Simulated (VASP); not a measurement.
# SiO2 (P-1) in VASP: a series of runs

SiO2 is run at these levels: PBE+D3(BJ); tasks: single point.

All numbers are computed with VASP 6.6.1; they aren't measurements. Logs are shortened: lines on timing, memory, paths and dates and some standing lists are left out, and cuts for length are marked.

**1. The cell of the first run**

The typed cell holds 6 atoms: a = 2.687 Å, b = 2.687 Å, c = 9.302 Å, α = 90.20°, β = 98.04°, γ = 120.00°.

**2. Single point, PBE+D3(BJ)**

Contents of INCAR:

```
PREC = Accurate
ENCUT = 600
EDIFF = 1E-6
ISMEAR = 0
SIGMA = 0.02
LREAL = F
LASPH = T
NELM = 120
ALGO = Normal
ISIF = 2
LWAVE = F
LCHARG = F
GGA = PE
IVDW = 12
NBANDS = 25
GGA_COMPAT = F
```

Contents of KPOINTS:

```
Automatic mesh
0
Gamma
  10 10 4
```

Contents of POSCAR:

```
SiO2
1.0
    2.6865908536     -0.0005119814     -0.0388468848
   -1.3426716334      2.3271735930      0.0279846047
   -1.1685866286     -0.8218730709      9.1920642732
Si O
2 4
Direct
    0.8319446768      0.4171060180      0.2493028120
    0.1680553232      0.5828939820      0.7506971880
    0.4334315969      0.7166630328      0.1495940484
    0.2305127702      0.1175572208      0.3490641777
    0.5665684031      0.2833369672      0.8504059516
    0.7694872298      0.8824427792      0.6509358223
```

Potentials or basis: VASP PAW PBE potentials, release 64 (Si, O).

Run with:

```sh
> cat potpaw_PBE.64/Si/POTCAR potpaw_PBE.64/O/POTCAR > POTCAR
> mpirun -np 1 vasp_std > vasp.out
```

OUTCAR:

```text
PREC = Accurate
   ENCUT = 600
   EDIFF = 1E-6
   ISMEAR = 0
   LREAL = F
   LASPH = T
   NELM = 120
   ISIF = 2
   GGA = PE
   IVDW = 12
 IVDW          = 12

 ion  position               nearest neighbor table
   1  0.832  0.417  0.249-   3 1.80   3 1.80   3 1.80   4 1.80   4 1.80   4 1.80
   2  0.168  0.583  0.751-   5 1.80   5 1.80   5 1.80   6 1.80   6 1.80   6 1.80
   3  0.433  0.717  0.150-   1 1.80   1 1.80   1 1.80
   4  0.231  0.118  0.349-   1 1.80   1 1.80   1 1.80
   5  0.567  0.283  0.850-   2 1.80   2 1.80   2 1.80
   6  0.769  0.882  0.651-   2 1.80   2 1.80   2 1.80

  LATTYP: Found a triclinic cell.
 ALAT       =     2.6868717419
 B/A-ratio  =     1.0000005145
 C/A-ratio  =     3.6091122818
 COS(alpha) =     0.0033031998
 COS(beta)  =     0.2814370122
 COS(gamma) =     0.4999786930

  Lattice vectors:

 A1 = (  -2.6865908536,   0.0005119814,   0.0388468848)
 A2 = (  -1.3426716334,   2.3271735930,   0.0279846047)
 A3 = (  -2.8619234452,  -1.5042765593,  -9.1423551083)

Analysis of symmetry for initial positions (statically):
=====================================================================
 Subroutine PRICEL returns:
 Original cell was already a primitive cell.

 Routine SETGRP: Setting up the symmetry group for a
 triclinic supercell.

 Subroutine GETGRP returns: Found  2 space group operations
 (whereof  2 operations were pure point group operations)
 out of a pool of  2 trial point group operations.

The static configuration has the point symmetry S_2 .

Analysis of symmetry for dynamics (positions and initial velocities):
=====================================================================
 Subroutine PRICEL returns:
 Original cell was already a primitive cell.

 Routine SETGRP: Setting up the symmetry group for a
 triclinic supercell.

 Subroutine GETGRP returns: Found  2 space group operations
 (whereof  2 operations were pure point group operations)
 out of a pool of  2 trial point group operations.

The dynamic configuration has the point symmetry S_2 .

 Subroutine INISYM returns: Found  2 space group operations
 (whereof  2 operations are pure point group operations),
 and found     1 'primitive' translations

----------------------------------------------------------------------------------------

                                     Primitive cell

  volume of cell :      57.3773

  direct lattice vectors                    reciprocal lattice vectors
     2.686590854 -0.000511981 -0.038846885     0.373223253  0.214531344  0.066629347
    -1.342671633  2.327173593  0.027984605     0.000638465  0.429611282  0.038493208
    -1.168586629 -0.821873071  9.192064273     0.001575347 -0.000401284  0.108953886

  length of vectors
     2.686871742  2.686873124  9.302425257     0.435613090  0.431332805  0.108966013

  position of ions in fractional coordinates (direct lattice)
     0.831944677  0.417106018  0.249302812
     0.168055323  0.582893982  0.750697188
     0.433431597  0.716663033  0.149594048
     0.230512770  0.117557221  0.349064178
     0.566568403  0.283336967  0.850405952
     0.769487230  0.882442779  0.650935822

  ion indices of the primitive-cell ions
   primitive index   ion index
                 1           1
                 2           2
                 3           3
                 4           4
                 5           5
                 6           6

----------------------------------------------------------------------------------------

 KPOINTS: Automatic mesh

Automatic generation of k-mesh.
 Grid dimensions read from file:
 generate k-points for:   10   10    4

 Generating k-lattice:

  Cartesian coordinates                     Fractional coordinates (reciprocal lattice)
     0.037322325  0.021453134  0.006662935     0.100000000 -0.000000000  0.000000000
     0.000063846  0.042961128  0.003849321    -0.000000000  0.100000000 -0.000000000
     0.000393837 -0.000100321  0.027238472    -0.000000000  0.000000000  0.250000000

  Length of vectors
     0.043561309  0.043133281  0.027241503

  Shift w.r.t. Gamma in fractional coordinates (k-lattice)
     0.000000000  0.000000000  0.000000000

 Subroutine IBZKPT returns following result:
 ===========================================

 Found    204 irreducible k-points:

 Following reciprocal coordinates:
            Coordinates               Weight
  0.000000  0.000000  0.000000      1.000000
  0.100000  0.000000 -0.000000      2.000000
  0.200000  0.000000 -0.000000      2.000000
  0.300000 -0.000000 -0.000000      2.000000
  0.400000  0.000000  0.000000      2.000000
  0.500000  0.000000  0.000000      1.000000
[... 16 lines left out ...]
 -0.400000  0.200000  0.000000      2.000000
 -0.300000  0.200000  0.000000      2.000000
 [... further k-points ...]
   k-points           NKPTS =    204   k-points in BZ     NKDIM =    204   number of bands    NBANDS=     25
   number of dos      NEDOS =    301   number of ions     NIONS =      6
   total plane-waves  NPLWV =  46080
   dimension x,y,z NGX =    24 NGY =   24 NGZ =   80
   dimension x,y,z NGXF=    48 NGYF=   48 NGZF=  160
   ions per type =               2   4
   NGX,Y,Z   is equivalent  to a cutoff of  14.85, 14.85, 14.30 a.u.
   NGXF,Y,Z  is equivalent  to a cutoff of  29.70, 29.70, 28.59 a.u.
 SYSTEM =  unknown system
   PREC   = accura    normal or accurate (medium, high low for compatibility)
   ISTART =      0    job   : 0-new  1-cont  2-samecut
   ICHARG =      2    charge: 1-file 2-atom 10-const
   ISPIN  =      1    spin polarized calculation?
   LNONCOLLINEAR =      F non collinear calculations
   LSORBIT =      F    spin-orbit coupling
   LASPH  =      T    aspherical Exc in radial PAW
   ENCUT  =  600.0 eV  44.10 Ry    6.64 a.u.   5.37  5.37 18.58*2*pi/ulx,y,z
   NELM   =    120;   NELMIN=  2; NELMDL= -5     # of ELM steps
   EDIFF  = 0.1E-05   stopping-criterion for ELM
   LREAL  =      F    real-space projection
   EDIFFG = 0.1E-04   stopping-criterion for IOM
   NSW    =      0    number of steps for IOM
   IBRION =     -1    ionic relax: 0-MD 1-quasi-New 2-CG
   NFREE  =      0    steps in history (QN), initial steepest desc. (CG)
   ISIF   =      2    stress and relaxation
   ISYM   =      2    0-nonsym 1-usesym 2-fastsym
   POTIM  = 0.5000    time-step for ionic-motion
   TEBEG  =    0.0;   TEEND  =   0.0 temperature during run
   PSTRESS=    0.0 pullay stress
   NELECT =      32.0000    total number of electrons
   NUPDOWN=      -1.0000    fix difference up-down
   EMIN   =  10.00;   EMAX   =-10.00  energy-range for DOS
   EFERMI =   0.00;   METHOD = LEGACY
   ISMEAR =     0;   SIGMA  =   0.02  broadening in eV -4-tet -1-fermi 0-gaus
   EFERMI_NEDOS =   21; number of points for ismear=-14 and -15
   IALGO  =     38    algorithm
   IMIX   =      4    mixing-type and parameters
     AMIX     =   0.40;   BMIX     =  1.00
     AMIX_MAG =   1.60;   BMIX_MAG =  1.00
  volume/ion in A,a.u.               =       9.56        64.53
  Fermi-wavevector in a.u.,A,eV,Ry     =   1.347550  2.546500 24.706696  1.815891
  Thomas-Fermi vector in A             =   2.475291
   LORBIT       =      0    0 simple, 1 ext, 2 COOP (PROOUT), +10 PAW based schemes
   GGA     = PE    functional components
   LHFCALC =     F    Hartree Fock is set to
   AEXX    =    0.0000 exact exchange contribution
   IVDW    =    12    specifies the selected vdW correction
   LEPSILON=     F    determine dielectric tensor
   LRPA    =     F    only Hartree local field effects (RPA)
 non-spin polarized calculation
 Gauss-broadening in eV      SIGMA  =   0.02
  energy-cutoff  :      600.00
  volume of cell :       57.38
 maximum number of plane-waves:      1949
 NGX is ok and might be reduce to    24
   NGX = 11   NGY = 11   NGZ = 37

 number of electron      32.0000000 magnetization

 Free energy of the ion-electron system (eV)
  ---------------------------------------------------
  ext. energy  EPLUGINS =         0.00000000
  ---------------------------------------------------
  free energy    TOTEN  =       -45.46611950 eV

  energy without entropy =      -45.46611950  energy(sigma->0) =      -45.46611950

 E-fermi :   4.3461     XC(G=0): -10.7640

 val. band max:        4.1967889025   @ k =  -0.1000   0.2000  -0.0000
 cond. band min:      10.3241409372   @ k =   0.0000   0.0000   0.0000
 fundamental gap:      6.1273520347
 Fermi energy:         4.3461481593

 k-point     1 :       0.0000    0.0000    0.0000
  band No.  band energies     occupation
      1     -17.3319      2.00000
      2     -17.2626      2.00000
      3     -13.5988      2.00000
      4     -13.4252      2.00000
      5      -1.1928      2.00000
      6      -0.1847      2.00000
[... 17 lines left out ...]
     24      17.3562      0.00000
     25      17.3582      0.00000

 k-point     2 :       0.1000    0.0000   -0.0000
  band No.  band energies     occupation
      1     -17.1559      2.00000
      2     -17.0890      2.00000
      3     -13.5230      2.00000
      4     -13.3610      2.00000
      5      -1.0754      2.00000
      6      -0.1962      2.00000
[... 17 lines left out ...]
     24      17.6579      0.00000
     25      17.7054      0.00000

 k-point     3 :       0.2000    0.0000   -0.0000
  band No.  band energies     occupation
      1     -16.6476      2.00000
      2     -16.5878      2.00000
      3     -13.3371      2.00000
      4     -13.2071      2.00000
      5      -1.0074      2.00000
      6      -0.9366      2.00000
[... 552 lines left out ...]
 k-point    23 :      -0.4000    0.2000    0.0000
  band No.  band energies     occupation
      1     -15.4556      2.00000
      2     -15.4119      2.00000
      3     -13.1212      2.00000
      4     -13.0552      2.00000
      5      -2.4864      2.00000
      6      -2.4345      2.00000
[... 17 lines left out ...]
     24      17.5720      0.00000
     25      18.3458      0.00000

 k-point    24 :      -0.3000    0.2000    0.0000
  band No.  band energies     occupation
      1     -16.1723      2.00000
      2     -16.1164      2.00000
      3     -13.2129      2.00000
      4     -13.1064      2.00000
      5      -1.7620      2.00000
      6      -1.6705      2.00000
[... 17 lines left out ...]
     24      17.8081      0.00000
     25      18.7798      0.00000

 [... further k-points ...]

------------------------ aborting loop because EDIFF is reached ----------------------------------------

 Edisp (eV)   -1.12313

 E8    (eV) :    -0.3766

  FORCE on cell =-STRESS in cart. coord.  units (eV):
  Direction    XX          YY          ZZ          XY          YZ          ZX
  --------------------------------------------------------------------------------------
  -------------------------------------------------------------------------------------
  Total       0.19711     0.19607    -0.13665    -0.00173     0.00459    -0.01526
  in kB       5.50401     5.47503    -3.81585    -0.04826     0.12822    -0.42615
  external pressure =        2.39 kB  Pullay stress =        0.00 kB

 VOLUME and BASIS-vectors are now :
 -----------------------------------------------------------------------------
  energy-cutoff  :      600.00
  volume of cell :       57.38
      direct lattice vectors                 reciprocal lattice vectors
     2.686590854 -0.000511981 -0.038846885     0.373223253  0.214531344  0.066629347
    -1.342671633  2.327173593  0.027984605     0.000638465  0.429611282  0.038493208
    -1.168586629 -0.821873071  9.192064273     0.001575347 -0.000401284  0.108953886

 POSITION                                       TOTAL-FORCE (eV/Angst)
 -----------------------------------------------------------------------------------
      1.38373      0.76536      2.27096        -0.000018      0.000038      0.000302
     -1.20839      0.73943      6.91024         0.000018     -0.000038     -0.000302
      0.02740      1.54463      1.37830        -0.000352     -0.000028     -0.009949
      0.05354     -0.01343      3.20296         0.000525     -0.000116      0.009584
      0.14794     -0.03984      7.80291         0.000352      0.000028      0.009949
      0.12179      1.51822      5.97825        -0.000525      0.000116     -0.009584
 -----------------------------------------------------------------------------------
    total drift:                                0.000000      0.000000     -0.000000

  FREE ENERGIE OF THE ION-ELECTRON SYSTEM (eV)
  ---------------------------------------------------
  free  energy   TOTEN  =       -46.5892526203 eV

  energy  without entropy=      -46.5892526203  energy(sigma->0) =      -46.58925262
```

It took 6.4 min on 1 thread of Oxide Virtual Turin-like, shared host; peak memory 0.37 GiB.

What came out:

```yaml
Free_energy: -46.5893 eV
Pressure: 0.2 GPa
Largest_force: 0.010 eV/Å
Band_gap_on_the_k_mesh: 6.13 eV (least direct gap 6.39 eV)
Dispersion_energy_per_atom: -0.187 eV
```

Forces in eV/Å, atoms in the order of the input:
```
Si   0.000  0.000  0.000
Si   0.000  0.000  0.000
O    0.000  0.000 -0.010
O    0.001  0.000  0.010
O    0.000  0.000  0.010
O   -0.001  0.000 -0.010
```

A k mesh can miss the band edges.

[end of part 1 of 2]
